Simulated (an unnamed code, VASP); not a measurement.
Pt in VASP and in the unnamed code

INCAR

```
SYSTEM = Pt
PREC     = Accurate       ! precision mode
ENCUT    = 600            ! plane-wave cutoff, eV
EDIFF    = 1E-6           ! SCF threshold, eV
ISMEAR   = 0              ! smearing method
SIGMA    = 0.1            ! smearing width, eV
LREAL    = .FALSE.        ! projectors in reciprocal space
LASPH    = .TRUE.         ! aspherical terms in the spheres
NELM     = 60             ! most SCF steps
ALGO     = Fast           ! electronic algorithm
ISIF     = 3              ! what is computed and relaxed
LWAVE    = .FALSE.        ! write WAVECAR
LCHARG   = .FALSE.        ! write CHGCAR
GGA      = PE             ! functional
IBRION   = 2              ! ionic algorithm
NSW      = 90             ! ionic steps
EDIFFG   = -0.04          ! ionic threshold
```

KPOINTS

```
regular mesh
0
G
  6 6 6
  0 0 0
```

POSCAR

```
Pt
1.0
    0.0000000000      2.7821295600      2.7821295600
    2.7821295600      0.0000000000      2.7821295600
    2.7821295600      2.7821295600      0.0000000000
Pt
3
Direct
    0.0000000000      0.0000000000      0.0000000000
    0.7500000000      0.7500000000      0.7500000000
    0.2500000000      0.2500000000      0.2500000000
```

Input for the unnamed code:

```yaml
crystal:
  lattice:
    - [0.0, 2.78212956, 2.78212956]
    - [2.78212956, 0.0, 2.78212956]
    - [2.78212956, 2.78212956, 0.0]
  atoms:
    - { symbol: Pt, position: [0.0, 0.0, 0.0] }
    - { symbol: Pt, position: [0.75, 0.75, 0.75] }
    - { symbol: Pt, position: [0.25, 0.25, 0.25] }
basis:
  ecutwfc: 420
kpoints:
  mp_grid: { grid: [6, 6, 6] }
hamiltonian:
  xc: pbe
scf:
  occupations: { method: gaussian, width: 0.1 }
  lower_state_search: "off"
output:
  forces: true
  stress: true
  eigenvalues: true
relax:
  adjacent_minimum: "off"
  f_tol: 0.04
  max_steps: 70
  cell: { stress_tol: 0.4 }
```

Alike in both runs: task relaxation of cell and atoms; functional PBE; k mesh 6 × 6 × 6; occupations gaussian, width 0.1 eV; no spin polarisation.

|  | VASP | unnamed code |
| --- | --- | --- |
| version | VASP 6.6.1 | unnamed code |
| potentials or method | VASP PAW PBE potentials, release 64 (Pt), cutoff 600 eV | scalar-relativistic, plane waves, PAW |
| valence electrons in the cell | 30 | 54 |

VASP gave:

| Quantity | Value |
| --- | --- |
| gap on the k mesh at the Fermi level, each at its own relaxed structure (eV) | none |
| relaxed volume (Å³/atom) | 18.57 |
| relaxed cell length with the largest relative difference (Å) | 4.287 |

Q: Estimate the unnamed code's values.

A: gap on the k mesh at the Fermi level, each at its own relaxed structure (eV): none; relaxed volume (Å³/atom): 18.65; relaxed cell length with the largest relative difference (Å): 4.293.

A gap of «none» marks a metal or a gap that the smearing closes. VASP's potentials hold 30 valence electrons a cell and the unnamed code's 54, so a difference there can come from the potentials and not from the codes.

Spin-orbit coupling is off throughout. Noted on VASP's run: the volume moved by over 15 %.

Cost of the runs:

- unnamed code: 9.9 s of wall time on 1 thread of an Arm Neoverse V2, started by `dft run input.yaml --threads 1 --pin off --max-ram 2560MiB --backend cpu --events-out ev --progress --plain --runs-dir out`.

Each run was timed once on a shared host, so it is rough. The unnamed code's time covers its whole relaxation, of 8 steps. The unnamed code was a development build.
